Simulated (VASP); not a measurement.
# CaIn2As2 in VASP: single point with PBEsol

Aim: the single point of CaIn2As2 with PBEsol.

Everything below comes from runs of VASP 6.6.1. Logs are shortened: lines on timing, memory, paths and dates and some standing lists are left out, and cuts for length are marked.

## 1. The cell of the first run

The typed cell holds 10 atoms: a = 4.161 Å, b = 4.160 Å, c = 17.528 Å, α = 90.00°, β = 90.00°, γ = 120.00°.

## 2. Single point, PBEsol

File INCAR:

```
SYSTEM = CaIn2As2
ALGO     = Normal         ! electronic algorithm
EDIFF    = 1E-6           ! SCF threshold, eV
ENCUT    = 500            ! plane-wave cutoff, eV
GGA      = PS             ! functional
GGA_COMPAT= .False.      
ISIF     = 2              ! what is computed and relaxed
ISMEAR   = 1              ! smearing method
LASPH    = .True.         ! aspherical terms in the spheres
LCHARG   = .False.        ! write CHGCAR
LREAL    = .False.        ! projectors in reciprocal space
LWAVE    = .False.        ! write WAVECAR
NBANDS   = 57             ! bands
NELM     = 120            ! most SCF steps
PREC     = Accurate       ! precision mode
SIGMA    = 0.1888         ! smearing width, eV
```

File KPOINTS:

```
Automatic mesh
0
Gamma
  5 5 1
  0 0 0.5
```

File POSCAR:

```
CaIn2As2
1.0
    4.1605469220     -0.0000096379      0.0002639503
   -2.0802814378      3.6030579609      0.0008479628
   -0.0012251454     -0.0055614082     17.5278698816
In As Ca
4 4 2
Direct
    0.3318454533      0.6666335963      0.1697167304
    0.6650859099      0.3335009269      0.6697418850
    0.3316894585      0.6667588845      0.3283721580
    0.6651148748      0.3332111955      0.8283979083
    0.3317425436      0.6668272924      0.6004404427
    0.6651694734      0.3332748880      0.1004281860
    0.3317885696      0.6665423851      0.8976618741
    0.6650370024      0.3334574938      0.3976292843
   -0.0015236922     -0.0000587303     -0.0009349549
   -0.0016075933      1.0001060678      0.4990784860
```

Potentials or basis: VASP PAW PBE potentials, release 64 (In_d, As, Ca_sv).

Run with:

```sh
cat potpaw_PBE.64/In_d/POTCAR potpaw_PBE.64/As/POTCAR potpaw_PBE.64/Ca_sv/POTCAR > POTCAR
mpirun -np 1 vasp_std > vasp.out
```

OUTCAR:

```text
SYSTEM = CaIn2As2
   EDIFF = 1E-6
   ENCUT = 500
   GGA = PS
   ISIF = 2
   ISMEAR = 1
   LASPH = .True.
   LREAL = .False.
   NELM = 120
   PREC = Accurate

 ion  position               nearest neighbor table
   1  0.332  0.667  0.170-   6 2.69   6 2.69   6 2.69   3 2.78
   2  0.665  0.334  0.670-   5 2.69   5 2.69   5 2.69   4 2.78
   3  0.332  0.667  0.328-   8 2.69   8 2.69   8 2.69   1 2.78
   4  0.665  0.333  0.828-   7 2.69   7 2.69   7 2.69   2 2.78
   5  0.332  0.667  0.600-   2 2.69   2 2.69   2 2.69  10 2.99  10 2.99  10 2.99
   6  0.665  0.333  0.100-   1 2.69   1 2.69   1 2.69   9 2.99   9 2.99   9 2.99
   7  0.332  0.667  0.898-   4 2.69   4 2.69   4 2.69   9 2.99   9 2.99   9 2.99
   8  0.665  0.333  0.398-   3 2.69   3 2.69   3 2.69  10 2.99  10 2.99  10 2.99
   9  0.998  1.000  0.999-   6 2.99   6 2.99   6 2.99   7 2.99   7 2.99   7 2.99
  10  0.998  0.000  0.499-   5 2.99   5 2.99   5 2.99   8 2.99   8 2.99   8 2.99

  LATTYP: Found a base centered monoclinic cell.
 ALAT       =     7.2061065504
 B/A-ratio  =     0.5773640594
 C/A-ratio  =     2.4323635356
 COS(beta)  =    -0.0000453150

  Lattice vectors:

 A1 = (   2.0802654842,   3.6030483230,   0.0011119131)
 A2 = (  -2.0802814378,   3.6030579609,   0.0008479628)
 A3 = (  -0.0012251454,  -0.0055614082,  17.5278698816)

Analysis of symmetry for initial positions (statically):
=====================================================================
 Subroutine PRICEL returns:
 Original cell was already a primitive cell.

 Routine SETGRP: Setting up the symmetry group for a
 base centered monoclinic supercell.

 Subroutine GETGRP returns: Found  1 space group operations
 (whereof  1 operations were pure point group operations)
 out of a pool of  4 trial point group operations.

The static configuration has the point symmetry C_1 .

Analysis of symmetry for dynamics (positions and initial velocities):
=====================================================================
 Subroutine PRICEL returns:
 Original cell was already a primitive cell.

 Routine SETGRP: Setting up the symmetry group for a
 base centered monoclinic supercell.

 Subroutine GETGRP returns: Found  1 space group operations
 (whereof  1 operations were pure point group operations)
 out of a pool of  4 trial point group operations.

The dynamic configuration has the point symmetry C_1 .

 Subroutine INISYM returns: Found  1 space group operations
 (whereof  1 operations are pure point group operations),
 and found     1 'primitive' translations

----------------------------------------------------------------------------------------

                                     Primitive cell

  volume of cell :     262.7546

  direct lattice vectors                    reciprocal lattice vectors
     4.160546922 -0.000009638  0.000263950     0.240353333  0.138771713  0.000060831
    -2.080281438  3.603057961  0.000847963     0.000000637  0.277542372  0.000088061
    -0.001225145 -0.005561408 17.527869882    -0.000003619 -0.000015517  0.057051993

  length of vectors
     4.160546930  4.160480531 17.527870807     0.277537956  0.277542385  0.057051995

  position of ions in fractional coordinates (direct lattice)
     0.331845453  0.666633596  0.169716730
     0.665085910  0.333500927  0.669741885
     0.331689459  0.666758884  0.328372158
     0.665114875  0.333211195  0.828397908
     0.331742544  0.666827292  0.600440443
     0.665169473  0.333274888  0.100428186
     0.331788570  0.666542385  0.897661874
     0.665037002  0.333457494  0.397629284
     0.998476308  0.999941270  0.999065045
     0.998392407  0.000106068  0.499078486

  ion indices of the primitive-cell ions
   primitive index   ion index
                 1           1
                 2           2
                 3           3
                 4           4
                 5           5
                 6           6
                 7           7
                 8           8
                 9           9
                10          10

----------------------------------------------------------------------------------------

 KPOINTS: Automatic mesh

Automatic generation of k-mesh.
 Grid dimensions read from file:
 generate k-points for:    5    5    1

 Generating k-lattice:

  Cartesian coordinates                     Fractional coordinates (reciprocal lattice)
     0.048070667  0.027754343  0.000012166     0.200000000 -0.000000000  0.000000000
     0.000000127  0.055508474  0.000017612     0.000000000  0.200000000  0.000000000
    -0.000003619 -0.000015517  0.057051993    -0.000000000  0.000000000  1.000000000

  Length of vectors
     0.055507591  0.055508477  0.057051995

  Shift w.r.t. Gamma in fractional coordinates (k-lattice)
     0.000000000  0.000000000  0.500000000

 Subroutine IBZKPT returns following result:
 ===========================================

 Found     13 irreducible k-points:

 Following reciprocal coordinates:
            Coordinates               Weight
  0.000000  0.000000  0.500000      1.000000
  0.200000 -0.000000  0.500000      2.000000
  0.400000 -0.000000  0.500000      2.000000
  0.000000  0.200000  0.500000      2.000000
  0.200000  0.200000  0.500000      2.000000
  0.400000  0.200000  0.500000      2.000000
 -0.400000  0.200000  0.500000      2.000000
 -0.200000  0.200000  0.500000      2.000000
  0.000000  0.400000  0.500000      2.000000
  0.200000  0.400000  0.500000      2.000000
  0.400000  0.400000  0.500000      2.000000
 -0.400000  0.400000  0.500000      2.000000
 -0.200000  0.400000  0.500000      2.000000
   k-points           NKPTS =     13   k-points in BZ     NKDIM =     13   number of bands    NBANDS=     57
   number of dos      NEDOS =    301   number of ions     NIONS =     10
   total plane-waves  NPLWV = 115200
   dimension x,y,z NGX =    30 NGY =   30 NGZ =  128
   dimension x,y,z NGXF=    60 NGYF=   60 NGZF=  256
   ions per type =               4   4   2
   NGX,Y,Z   is equivalent  to a cutoff of  11.99, 11.99, 12.14 a.u.
   NGXF,Y,Z  is equivalent  to a cutoff of  23.97, 23.98, 24.28 a.u.
 SYSTEM =  CaIn2As2
   PREC   = accura    normal or accurate (medium, high low for compatibility)
   ISTART =      0    job   : 0-new  1-cont  2-samecut
   ICHARG =      2    charge: 1-file 2-atom 10-const
   ISPIN  =      1    spin polarized calculation?
   LNONCOLLINEAR =      F non collinear calculations
   LSORBIT =      F    spin-orbit coupling
   LASPH  =      T    aspherical Exc in radial PAW
   ENCUT  =  500.0 eV  36.75 Ry    6.06 a.u.   7.59  7.59 31.96*2*pi/ulx,y,z
   NELM   =    120;   NELMIN=  2; NELMDL= -5     # of ELM steps
   EDIFF  = 0.1E-05   stopping-criterion for ELM
   LREAL  =      F    real-space projection
   EDIFFG = 0.1E-04   stopping-criterion for IOM
   NSW    =      0    number of steps for IOM
   IBRION =     -1    ionic relax: 0-MD 1-quasi-New 2-CG
   NFREE  =      0    steps in history (QN), initial steepest desc. (CG)
   ISIF   =      2    stress and relaxation
   ISYM   =      2    0-nonsym 1-usesym 2-fastsym
   POTIM  = 0.5000    time-step for ionic-motion
   TEBEG  =    0.0;   TEEND  =   0.0 temperature during run
   PSTRESS=    0.0 pullay stress
   NELECT =      92.0000    total number of electrons
   NUPDOWN=      -1.0000    fix difference up-down
   EMIN   =  10.00;   EMAX   =-10.00  energy-range for DOS
   EFERMI =   0.00;   METHOD = LEGACY
   ISMEAR =     1;   SIGMA  =   0.19  broadening in eV -4-tet -1-fermi 0-gaus
   EFERMI_NEDOS =   21; number of points for ismear=-14 and -15
   IALGO  =     38    algorithm
   IMIX   =      4    mixing-type and parameters
     AMIX     =   0.40;   BMIX     =  1.00
     AMIX_MAG =   1.60;   BMIX_MAG =  1.00
  volume/ion in A,a.u.               =      26.28       177.32
  Fermi-wavevector in a.u.,A,eV,Ry     =   1.153862  2.180484 18.114775  1.331398
  Thomas-Fermi vector in A             =   2.290503
   LORBIT       =      0    0 simple, 1 ext, 2 COOP (PROOUT), +10 PAW based schemes
   GGA     = PS    functional components
   LHFCALC =     F    Hartree Fock is set to
   AEXX    =    0.0000 exact exchange contribution
   IVDW    =     0    specifies the selected vdW correction
   LEPSILON=     F    determine dielectric tensor
   LRPA    =     F    only Hartree local field effects (RPA)
 non-spin polarized calculation
 Methfessel and Paxton  Order N= 1 SIGMA  =   0.19
  energy-cutoff  :      500.00
  volume of cell :      262.75
 maximum number of plane-waves:      6712
 NGX is ok and might be reduce to    30
   NGX = 15   NGY = 15   NGZ = 63

 number of electron      91.9999995 magnetization

 Free energy of the ion-electron system (eV)
  ---------------------------------------------------
  ext. energy  EPLUGINS =         0.00000000
  ---------------------------------------------------
  free energy    TOTEN  =       -42.50360469 eV

  energy without entropy =      -42.51080543  energy(sigma->0) =      -42.50600494

 E-fermi :   4.5684     XC(G=0):  -9.5528

 val. band max:        4.4144789466   @ k =   0.0000   0.2000   0.5000
 cond. band min:       5.9226264633   @ k =   0.0000   0.4000   0.5000
 fundamental gap:      1.5081475167
 Fermi energy:         4.5683568790

 k-point     1 :       0.0000    0.0000    0.5000
  band No.  band energies     occupation
      1     -35.9512      2.00000
      2     -35.9505      2.00000
      3     -17.1331      2.00000
      4     -17.1326      2.00000
      5     -17.0227      2.00000
      6     -17.0227      2.00000
[... 49 lines left out ...]
     56       7.9021     -0.00000
     57       8.3398     -0.00000

 k-point     2 :       0.2000   -0.0000    0.5000
  band No.  band energies     occupation
      1     -35.9495      2.00000
      2     -35.9488      2.00000
      3     -17.1258      2.00000
      4     -17.1253      2.00000
      5     -17.0511      2.00000
      6     -17.0505      2.00000
[... 654 lines left out ...]
      1     -35.9473      2.00000
      2     -35.9466      2.00000
      3     -17.1163      2.00000
      4     -17.1157      2.00000
      5     -17.0803      2.00000
      6     -17.0797      2.00000
[... 49 lines left out ...]
     56       8.0489     -0.00000
     57       8.5601      0.00000

------------------------ aborting loop because EDIFF is reached ----------------------------------------

  FORCE on cell =-STRESS in cart. coord.  units (eV):
  Direction    XX          YY          ZZ          XY          YZ          ZX
  --------------------------------------------------------------------------------------
  -------------------------------------------------------------------------------------
  Total        0.2440994      0.2464412      0.1416774      0.0002882      0.0013995     -0.0000987
  in kB        1.4884253      1.5027047      0.8638951      0.0017575      0.0085339     -0.0006018
  external PRESSURE =       1.2850084 kB  Pullay stress =       0.0000000 kB

 VOLUME and BASIS-vectors are now :
 -----------------------------------------------------------------------------
  energy-cutoff  :      500.00
  volume of cell :      262.75
      direct lattice vectors                 reciprocal lattice vectors
     4.160546922 -0.000009638  0.000263950     0.240353333  0.138771713  0.000060831
    -2.080281438  3.603057961  0.000847963     0.000000637  0.277542372  0.000088061
    -0.001225145 -0.005561408 17.527869882    -0.000003619 -0.000015517  0.057051993

 POSITION                                       TOTAL-FORCE (eV/Angst)
 -----------------------------------------------------------------------------------
     -0.00633      2.40097      2.97543         0.000059     -0.000193      0.014506
      2.07252      1.19789     11.73961         0.000011      0.000078      0.013973
     -0.00744      2.40054      5.75632        -0.000305      0.000147     -0.014688
      2.07305      1.19597     14.52051        -0.000308     -0.000081     -0.015392
     -0.00769      2.39927     10.52509         0.000495     -0.000695      0.004791
      2.07404      1.20024      1.76075        -0.000413      0.000434      0.004362
     -0.00727      2.39660     15.73475        -0.000283      0.000805     -0.002854
      2.07275      1.19925      6.97005         0.000627     -0.000527     -0.001126
      2.07282      3.59728     17.51259         0.000293     -0.000330     -0.000971
      4.15303     -0.00240      8.74805        -0.000177      0.000364     -0.002603
 -----------------------------------------------------------------------------------
    total drift:                               -0.000763     -0.000025      0.001654

  FREE ENERGIE OF THE ION-ELECTRON SYSTEM (eV)
  ---------------------------------------------------
  free  energy   TOTEN  =       -42.5036046946 eV

  energy  without entropy=      -42.5108054299  energy(sigma->0) =      -42.50600494
```

Run time: 3.4 min. Hardware: 1 thread of Intel Xeon Platinum 8375C at 2.90GHz (Ice Lake), shared host; peak memory 0.42 GiB.

What came out:

| Property | Result |
| --- | --- |
| Free energy | -42.5036 eV |
| Pressure | 0.1 GPa |
| Largest force | 0.015 eV/Å |
| Band gap on the k mesh | 1.51 eV (least direct gap 1.75 eV) |

Forces on the atoms (eV/Å):
```
In   0.000  0.000  0.015
In   0.000  0.000  0.014
In   0.000  0.000 -0.015
In   0.000  0.000 -0.015
As   0.000 -0.001  0.005
As   0.000  0.000  0.004
As   0.000  0.001 -0.003
As   0.001 -0.001 -0.001
Ca   0.000  0.000 -0.001
Ca   0.000  0.000 -0.003
```

Levels at points of the mesh, in eV from the valence-band top:
| k point | band 43 | band 44 | band 45 | band 46 | band 47 | band 48 | band 49 | band 50 |
| --- | --- | --- | --- | --- | --- | --- | --- | --- |
| (0.00, 0.00, 0.50) | -0.02 | -0.02 | -0.02 | -0.02 | 1.73 | 1.73 | 1.98 | 1.98 |

Caveat: the PAW data sets were made with another functional, which shifts forces and pressure a little; spin-orbit coupling is left out, which moves the levels of the heavy elements; a shifted mesh leaves out Γ, where band edges can lie.
